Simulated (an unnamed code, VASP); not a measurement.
**One calculation of MgC, two programs**

INCAR

```
SYSTEM = MgC
PREC = Accurate
ENCUT = 840
EDIFF = 1E-6
ISMEAR = 0
SIGMA = 0.1
LREAL = .False.
LASPH = .True.
NELM = 120
ALGO = Normal
ISIF = 2
LWAVE = .False.
LCHARG = .False.
GGA = PE
NBANDS = 22
GGA_COMPAT = .False.
```

File KPOINTS:

```
Automatic mesh
0
Gamma
  6 6 4
  0 0 0
```

The input POSCAR:

```
MgC
1.0
    3.4967814579      0.0000000000      0.0000000000
    0.0000000000      2.6184172815      0.0000000000
   -1.1072884609      0.0000000000      5.6085771753
Mg C
2 2
Direct
    0.1257495862      0.7500000000      0.2712906835
    0.8742504138      0.2500000000      0.7287093165
    0.5545804953      0.7500000000      0.9540467269
    0.4454195047      0.2500000000      0.0459532731
```

Input for the unnamed code:

```yaml
crystal:
  lattice:
    - [3.4967814579, 0.0, 0.0]
    - [0.0, 2.6184172815, 0.0]
    - [-1.1072884609, 0.0, 5.6085771753]
  atoms:
    - { symbol: Mg, position: [0.1257495862, 0.75, 0.2712906835] }
    - { symbol: Mg, position: [0.8742504138, 0.25, 0.7287093165] }
    - { symbol: C, position: [0.5545804953, 0.75, 0.9540467269] }
    - { symbol: C, position: [0.4454195047, 0.25, 0.0459532731] }
basis:
  ecutwfc: 420
kpoints:
  mp_grid: { grid: [6, 6, 4] }
hamiltonian:
  xc: pbe
scf:
  occupations: { method: gaussian, width: 0.1 }
  lower_state_search: "off"
output:
  forces: true
  stress: true
  eigenvalues: true
```

Change from the starting cell: the structure that the rattled CrB type (Cmcm, No. 63) fell into.

Alike in both runs: task single point; functional PBE; k mesh 6 × 6 × 4; occupations gaussian, width 0.1 eV; no spin polarisation.

```csv
,VASP,unnamed code
version,VASP 6.6.1,unnamed code
potentials or method,"VASP PAW PBE potentials, release 64 (Mg_sv, C)","scalar-relativistic, plane waves, PAW"
plane-wave cutoff (eV),840,420
valence electrons in the cell,28,28
```

|  | VASP | unnamed code | unnamed code less VASP |
| --- | --- | --- | --- |
| gap on the k mesh at the Fermi level (eV) | none | none | - |
| pressure (GPa) | 0.0 | 0.1 | +0.17 |
| traceless stress, the component that is largest in VASP (GPa) | -1.96 | -2.02 | -0.064 |
| rms of the force components (eV/Å) | 0.095 | 0.093 | -0.0020 |

Atom by atom the forces differ by 0.006 eV/Å (rms over components). A gap of «none» marks a metal or a gap that the smearing closes. With one functional, cell and mesh, what is left measures potentials, basis and numerics.

The k mesh is coarse, so the values compare programs but aren't converged.

How long it took:

|  | unnamed code | VASP |
| --- | --- | --- |
| wall time | 1.8 s | not given |
| run on | 1 thread | 1 core |
| processor | Arm Neoverse V2 | Intel Xeon 6975P-C (Granite Rapids) |
| launch command | `dft run input.yaml --threads 1 --pin off --max-ram 2560MiB --backend cpu --events-out ev --progress --plain --runs-dir out` | `mpirun -np 1 vasp_std > vasp.out` |

Each time is that of a single run on a shared host, so it is rough. A time includes anything else that the run computed. The unnamed code was a development build.
